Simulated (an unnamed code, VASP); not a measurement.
# One calculation of BiRu, two programs

```
Ru Bi
1.0
     0.00000    2.82876    2.82876
     2.82876    0.00000    2.82876
     2.82876    2.82876    0.00000
Ru Bi
1 1
Direct
  0.00000 0.00000 0.00000
  0.50000 0.50000 0.50000
```

Alike in both runs: task single point; functional LDA; k mesh 6 × 6 × 6; no spin polarisation.

```csv
,VASP,unnamed code
version,VASP 6.6.1,unnamed code
potentials or method,"VASP PAW LDA potentials, release 64 (Ru_pv, Bi_d), cutoff 500 eV",PAW plane waves
occupations,"fermi-dirac, width 0.1 eV",fermi-dirac
valence electrons in the cell,29,31
```

The unnamed code gave:

| Quantity | Value |
| --- | --- |
| gap on the k mesh at the Fermi level (eV) | none |
| pressure (GPa) | -12.9 |

Which values does VASP return?

gap on the k mesh at the Fermi level (eV): none; pressure (GPa): -12.7.

LDA's correlation is that of Perdew and Zunger in VASP and of Perdew and Wang (1992) in the unnamed code. A gap of «none» marks a metal or a gap that the smearing closes. VASP's potentials hold 29 valence electrons a cell and the unnamed code's 31, so a difference there can come from the potentials and not from the codes.

Neither program's run includes spin-orbit coupling.

Cost of the runs:

- unnamed code: 1.3 s of wall time on 1 thread of an Arm Neoverse V2, started by `dft run input.yaml --threads 1 --pin off --max-ram 2560MiB --backend cpu --events-out ev --progress --plain --runs-dir out`.

Each time is that of a single run on a host shared with other jobs, which can slow it. A time includes anything else that the run computed. The unnamed code was a development build. These times show the scale of the cost.
